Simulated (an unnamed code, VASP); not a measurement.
**Hg in VASP and in the unnamed code**

Contents of INCAR:

```
ALGO = Normal
EDIFF = 1E-8
ENCUT = 520
ISIF = 2
ISMEAR = -1
LASPH = T
LCHARG = F
LEFG = T
LREAL = F
LWAVE = F
NBANDS = 12
NELM = 100
PREC = Accurate
SIGMA = 0.03
```

File KPOINTS:

```
k-points
0
Gamma
  12 12 12
```

File POSCAR:

```
Hg
1.0
    1.7473004598      1.0088043909      2.2340000000
   -1.7473004598      1.0088043909      2.2340000000
    0.0000000000     -2.0176087817      2.2340000000
Hg
1
Direct
    0.0000000000      0.0000000000      0.0000000000
```

Input for the unnamed code:

```yaml
crystal:
  lattice:
    - [1.7473004598, 1.0088043909, 2.234]
    - [-1.7473004598, 1.0088043909, 2.234]
    - [0.0, -2.0176087817, 2.234]
  atoms:
    - { symbol: Hg, position: [0.0, 0.0, 0.0] }
kpoints:
  mp_grid: { grid: [12, 12, 12] }
scf:
  occupations: { method: fermi_dirac, width: 0.03 }
hamiltonian:
  xc: lda
  pseudopotentials: { kind: all_electron, datasets: crystal }
output:
  forces: true
  stress: true
  eigenvalues: true
  efg: { contact_densities: true }
```

Change from the starting cell: equal xx and yy strain of +1 %, crystal datasets.

Alike in both runs: task electric field gradients; functional LDA; k mesh 12 × 12 × 12; occupations fermi-dirac, width 0.03 eV; no spin polarisation.

|  | VASP | unnamed code |
| --- | --- | --- |
| version | VASP 6.6.1 | unnamed code |
| potentials or method | VASP PAW LDA potentials, release 64 (Hg), cutoff 520 eV | all-electron PAW with datasets made for the crystal, scalar-relativistic |

|  | VASP | unnamed code | unnamed code less VASP |
| --- | --- | --- | --- |
| pressure (GPa) | -1.7 | -2.3 | -0.53 |
| traceless stress, the component that is largest in VASP (GPa) | -0.65 | -0.93 | -0.286 |
| size of Vzz on the site where it differs most (V/Å²) | 146.4 | 116.5 | -29.88 |

LDA's correlation is that of Perdew and Zunger in VASP and of Perdew and Wang (1992) in the unnamed code. The unnamed code ran all-electron here, and VASP with PAW potentials.

Neither program's run includes spin-orbit coupling.

Time and hardware:

- unnamed code: 5.3 s of wall time on 1 thread of an Intel Xeon Platinum 8488C (Sapphire Rapids), started by `dft run input.yaml --threads 1 --pin off --max-ram 3072MiB --backend cpu --events-out ev --progress --plain --runs-dir out`.

Each time is that of a single run on a shared host, so it is rough. A time includes anything else that the run computed. The unnamed code was a development build. These times show the scale of the cost.
